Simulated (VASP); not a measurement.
# NaF (Pm-3m) in VASP: settings compared

The runs below take NaF through single point, with r2SCAN, PBE.

Program: VASP 6.6.1. These are calculated values, not measurements. Logs are shortened: lines on timing, memory, paths and dates and some standing lists are left out, and cuts for length are marked.

## Step 1: The cell of the first run

The structure is cubic, space group Pm-3m (No. 221). Conventional cell: a = 2.793 Å, b = 2.793 Å, c = 2.793 Å, α = 90.00°, β = 90.00°, γ = 90.00°. Na (site symmetry m-3m) has 8 F at 2.42 Å and 6 Na at 2.79 Å within 3.2 Å. Within 3.2 Å of F (site symmetry m-3m) lie 8 Na at 2.42 Å and 6 F at 2.79 Å.

## Step 2: Single point, r2SCAN

POSCAR reads:

```
NaF
1.0
    2.7934851994      0.0000000000      0.0000000000
    0.0000000000      2.7934851994      0.0000000000
    0.0000000000      0.0000000000      2.7934851994
Na F
1 1
Direct
    0.0000000000      0.0000000000      0.0000000000
    0.5000000000      0.5000000000      0.5000000000
```

INCAR.step1 reads:

```
  ALGO = Normal
  EDIFF = 1E-5
  ENCUT = 660
  GGA = PE
  GGA_COMPAT = False
  ISMEAR = 0
  LASPH = True
  LCHARG = False
  LREAL = False
  LWAVE = True
  NBANDS = 14
  NELM = 120
  PREC = Accurate
  SIGMA = 0.01
```

INCAR.step2 reads:

```
  ALGO = Normal
  EDIFF = 1E-6
  ENCUT = 660
  GGA_COMPAT = False
  ISIF = 2
  ISMEAR = 0
  ISTART = 1
  LASPH = True
  LCHARG = False
  LMIXTAU = True
  LREAL = False
  LWAVE = False
  METAGGA = R2SCAN
  NBANDS = 14
  NELM = 120
  PREC = Accurate
  SIGMA = 0.01
```

KPOINTS reads:

```
k-points
0
Gamma
  6 6 6
```

Potentials or basis: VASP PAW PBE potentials, release 64 (Na_pv, F).

The run is started by

```bash
$ cat potpaw_PBE.64/Na_pv/POTCAR potpaw_PBE.64/F/POTCAR > POTCAR
$ cp INCAR.step1 INCAR
$ mpirun -np 1 vasp_std > vasp.out
$ cp INCAR.step2 INCAR
$ mpirun -np 1 vasp_std > vasp.out
```

OUTCAR:

```text
EDIFF = 1E-6
   ENCUT = 660
   ISIF = 2
   ISMEAR = 0
   ISTART = 1
   LASPH = True
   LREAL = False
   METAGGA = R2SCAN
   NELM = 120
   PREC = Accurate

 ion  position               nearest neighbor table
   1  0.000  0.000  0.000-
   2  0.500  0.500  0.500-

  LATTYP: Found a simple cubic cell.
 ALAT       =     2.7934851994

  Lattice vectors:

 A1 = (   2.7934851994,   0.0000000000,   0.0000000000)
 A2 = (   0.0000000000,   2.7934851994,   0.0000000000)
 A3 = (   0.0000000000,   0.0000000000,   2.7934851994)

Analysis of symmetry for initial positions (statically):
=====================================================================
 Subroutine PRICEL returns:
 Original cell was already a primitive cell.

 Routine SETGRP: Setting up the symmetry group for a
 simple cubic supercell.

 Subroutine GETGRP returns: Found 48 space group operations
 (whereof 48 operations were pure point group operations)
 out of a pool of 48 trial point group operations.

The static configuration has the point symmetry O_h .

Analysis of symmetry for dynamics (positions and initial velocities):
=====================================================================
 Subroutine PRICEL returns:
 Original cell was already a primitive cell.

 Routine SETGRP: Setting up the symmetry group for a
 simple cubic supercell.

 Subroutine GETGRP returns: Found 48 space group operations
 (whereof 48 operations were pure point group operations)
 out of a pool of 48 trial point group operations.

The dynamic configuration has the point symmetry O_h .

 Subroutine INISYM returns: Found 48 space group operations
 (whereof 48 operations are pure point group operations),
 and found     1 'primitive' translations

----------------------------------------------------------------------------------------

                                     Primitive cell

  volume of cell :      21.7991

  direct lattice vectors                    reciprocal lattice vectors
     2.793485199  0.000000000  0.000000000     0.357975765  0.000000000  0.000000000
     0.000000000  2.793485199  0.000000000     0.000000000  0.357975765  0.000000000
     0.000000000  0.000000000  2.793485199     0.000000000  0.000000000  0.357975765

  length of vectors
     2.793485199  2.793485199  2.793485199     0.357975765  0.357975765  0.357975765

  position of ions in fractional coordinates (direct lattice)
     0.000000000  0.000000000  0.000000000
[... 81 lines left out ...]
   POTIM  = 0.5000    time-step for ionic-motion
   TEBEG  =    0.0;   TEEND  =   0.0 temperature during run
   PSTRESS=    0.0 pullay stress
   NELECT =      14.0000    total number of electrons
   NUPDOWN=      -1.0000    fix difference up-down
   EMIN   =  10.00;   EMAX   =-10.00  energy-range for DOS
   EFERMI =   0.00;   METHOD = LEGACY
   ISMEAR =     0;   SIGMA  =   0.01  broadening in eV -4-tet -1-fermi 0-gaus
   EFERMI_NEDOS =   21; number of points for ismear=-14 and -15
   IALGO  =     38    algorithm
   IMIX   =      4    mixing-type and parameters
     AMIX     =   0.40;   BMIX     =  1.00
     AMIX_MAG =   1.60;   BMIX_MAG =  1.00
  volume/ion in A,a.u.               =      10.90        73.55
  Fermi-wavevector in a.u.,A,eV,Ry     =   1.412444  2.669131 27.143583  1.994997
  Thomas-Fermi vector in A             =   2.534192
   LORBIT       =      0    0 simple, 1 ext, 2 COOP (PROOUT), +10 PAW based schemes
   METAGGA = R2SCAN    functional components
   LHFCALC =     F    Hartree Fock is set to
   AEXX    =    0.0000 exact exchange contribution
   IVDW    =     0    specifies the selected vdW correction
   LEPSILON=     F    determine dielectric tensor
   LRPA    =     F    only Hartree local field effects (RPA)
 non-spin polarized calculation
 Gauss-broadening in eV      SIGMA  =   0.01
  energy-cutoff  :      660.00
  volume of cell :       21.80
 maximum number of plane-waves:       848
 NGX is ok and might be reduce to    24
   NGX = 11   NGY = 11   NGZ = 11

 number of electron      14.0000006 magnetization

 Free energy of the ion-electron system (eV)
  ---------------------------------------------------
  ext. energy  EPLUGINS =         0.00000000
  ---------------------------------------------------
  free energy    TOTEN  =       -12.32030435 eV

  energy without entropy =      -12.32030435  energy(sigma->0) =      -12.32030435

 E-fermi :  -1.1697     XC(G=0): -10.5898

 val. band max:       -1.2438211833   @ k =   0.5000   0.5000   0.0000
 cond. band min:       5.8769926773   @ k =   0.0000   0.0000   0.0000
 fundamental gap:      7.1208138606
 Fermi energy:        -1.1697181934

 k-point     1 :       0.0000    0.0000    0.0000
  band No.  band energies     occupation
      1     -22.2623      2.00000
      2     -21.8793      2.00000
      3     -21.8793      2.00000
      4     -21.8793      2.00000
      5      -1.5832      2.00000
      6      -1.5832      2.00000
      7      -1.5832      2.00000
      8       5.8770      0.00000
      9      15.2386      0.00000
     10      15.2386      0.00000
     11      24.4038      0.00000
     12      24.4038      0.00000
     13      24.4038      0.00000
     14      31.0671      0.00000
[... 309 lines left out ...]
      1     -22.0581      2.00000
      2     -22.0581      2.00000
      3     -22.0581      2.00000
      4     -21.5006      2.00000
      5      -2.9318      2.00000
      6      -2.9318      2.00000
      7      -2.9318      2.00000
      8      14.2787      0.00000
      9      14.2787      0.00000
     10      14.2787      0.00000
     11      19.3061      0.00000
     12      19.3061      0.00000
     13      19.3061      0.00000
     14      23.9706      0.00000

------------------------ aborting loop because EDIFF is reached ----------------------------------------

  FORCE on cell =-STRESS in cart. coord.  units (eV):
  Direction    XX          YY          ZZ          XY          YZ          ZX
  --------------------------------------------------------------------------------------
  -------------------------------------------------------------------------------------
  Total       -0.1481172     -0.1481172     -0.1481172     -0.0000000     -0.0000000      0.0000000
  in kB      -10.8862155    -10.8862155    -10.8862155     -0.0000000     -0.0000000      0.0000000
  external PRESSURE =     -10.8862155 kB  Pullay stress =       0.0000000 kB

 VOLUME and BASIS-vectors are now :
 -----------------------------------------------------------------------------
  energy-cutoff  :      660.00
  volume of cell :       21.80
      direct lattice vectors                 reciprocal lattice vectors
     2.793485199  0.000000000  0.000000000     0.357975765  0.000000000  0.000000000
     0.000000000  2.793485199  0.000000000     0.000000000  0.357975765  0.000000000
     0.000000000  0.000000000  2.793485199     0.000000000  0.000000000  0.357975765

 POSITION                                       TOTAL-FORCE (eV/Angst)
 -----------------------------------------------------------------------------------
      0.00000      0.00000      0.00000         0.000000      0.000000      0.000000
      1.39674      1.39674      1.39674         0.000000      0.000000      0.000000
 -----------------------------------------------------------------------------------
    total drift:                                0.000000      0.000000     -0.000000

  FREE ENERGIE OF THE ION-ELECTRON SYSTEM (eV)
  ---------------------------------------------------
  free  energy   TOTEN  =       -12.3203043472 eV

  energy  without entropy=      -12.3203043472  energy(sigma->0) =      -12.32030435
```

It took 28 s on 1 thread of AMD EPYC 9R45 (Zen 5), shared host; peak memory 0.1 GiB.

What came out:

```
Free energy            : -12.3203 eV
Pressure               : -1.1 GPa
Band gap on the k mesh : 7.12 eV, indirect (least direct gap 7.46 eV)
```

Levels at points of the mesh, in eV from the valence-band top:
| k point | band 4 | band 5 | band 6 | band 7 | band 8 | band 9 | band 10 | band 11 |
| --- | --- | --- | --- | --- | --- | --- | --- | --- |
| (0.00, 0.00, 0.00) | -20.64 | -0.34 | -0.34 | -0.34 | 7.12 | 16.48 | 16.48 | 25.65 |
| (0.50, 0.00, 0.00) | -19.97 | -2.62 | -0.22 | -0.22 | 11.91 | 12.99 | 20.49 | 22.36 |
| (0.50, 0.50, 0.00) | -20.50 | -1.89 | -1.89 | 0.00 | 13.02 | 16.49 | 16.49 | 16.57 |
| (0.50, 0.50, 0.50) | -20.26 | -1.69 | -1.69 | -1.69 | 15.52 | 15.52 | 15.52 | 20.55 |

Caveat: the PAW data sets were made with another functional, which shifts forces and pressure a little. A k mesh can miss the band edges.

## Step 3: Single point, PBE

INCAR reads:

```
  PREC = Accurate
  ENCUT = 600
  EDIFF = 1E-6
  ISMEAR = 0
  SIGMA = 0.01
  LREAL = F
  LASPH = T
  NELM = 120
  ALGO = Normal
  ISIF = 2
  LWAVE = F
  LCHARG = F
  GGA = PE
  NBANDS = 14
  GGA_COMPAT = F
```

KPOINTS reads:

```
regular mesh
0
Gamma
  10 10 10
```

POSCAR is that of step 2.

Potentials or basis: VASP PAW PBE potentials, release 64 (Na_pv, F).

The run is started by

```bash
$ cat potpaw_PBE.64/Na_pv/POTCAR potpaw_PBE.64/F/POTCAR > POTCAR
$ mpirun -np 1 vasp_std > vasp.out
```

Wall time 12 s (1 thread of AMD EPYC 9R45 (Zen 5), shared host); peak memory 0.11 GiB.

It converged, with:

```
Free energy            : -8.2324 eV
Pressure               : 4.1 GPa
Band gap on the k mesh : 6.11 eV, indirect (least direct gap 6.45 eV)
```

Levels at points of the mesh, in eV from the valence-band top:
| k point | band 5 | band 6 | band 7 | band 8 | band 9 | band 10 |
| --- | --- | --- | --- | --- | --- | --- |
| (0.00, 0.00, 0.00) | -0.34 | -0.34 | -0.34 | 6.11 | 15.78 | 15.78 |
| (0.50, 0.00, 0.00) | -2.66 | -0.21 | -0.21 | 10.87 | 11.89 | 19.98 |
| (0.50, 0.50, 0.00) | -1.89 | -1.89 | 0.00 | 11.99 | 15.30 | 15.30 |
| (0.50, 0.50, 0.50) | -1.66 | -1.66 | -1.66 | 14.44 | 14.44 | 14.44 |
